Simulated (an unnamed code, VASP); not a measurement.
## One calculation of Ru2C, two programs

```
Ru C
1.0
     2.81594    0.00000    0.00000
    -1.40797    2.43867    0.00000
     0.00000    0.00000    4.97968
Ru C
2 1
Direct
  0.33333 0.66667 0.73636
  0.66667 0.33333 0.26364
  0.00000 0.00000 0.00000
```

Change from the starting cell: species swapped into the Co2Pd type (P-3m1, No. 164).

Alike in both runs: functional PBE; k mesh 8 × 8 × 3; occupations gaussian, width 0.2 eV; no spin polarisation.

The unnamed code relaxed the structure, and its values are those at the end. VASP's run is a single point on that final structure, the one shown.

```csv
,VASP,unnamed code
version,VASP 6.6.1,unnamed code
potentials or method,"VASP PAW PBE potentials, release 64 (Ru_pv, C)","scalar-relativistic, plane waves, PAW"
plane-wave cutoff (eV),600,420
valence electrons in the cell,32,36
```

```csv
,VASP,unnamed code,unnamed code less VASP
gap on the k mesh at the Fermi level (eV),none,none,-
pressure (GPa),0.1,0.0,-0.08
rms of the force components (eV/Å),0.012,0.003,-0.0087
```

A gap of «none» marks a metal or a gap that the smearing closes. With one functional, cell and mesh, what is left measures potentials, basis and numerics. VASP's potentials hold 32 valence electrons a cell and the unnamed code's 36, so a difference there can come from the potentials and not from the codes.

The k mesh is coarse, so the values compare programs but aren't converged.

How long it took:

- unnamed code: 21 s of wall time on 1 thread of an Intel Xeon Platinum 8259CL (Skylake/Cascade Lake), started by `dft run input.yaml --threads 1 --pin off --max-ram 2560MiB --backend cpu --events-out ev --progress --plain --runs-dir out`.

Each time is that of a single run on a host shared with other jobs, which can slow it. The unnamed code's time covers its whole relaxation, of 9 steps. The unnamed code was a development build. These times show the scale of the cost.
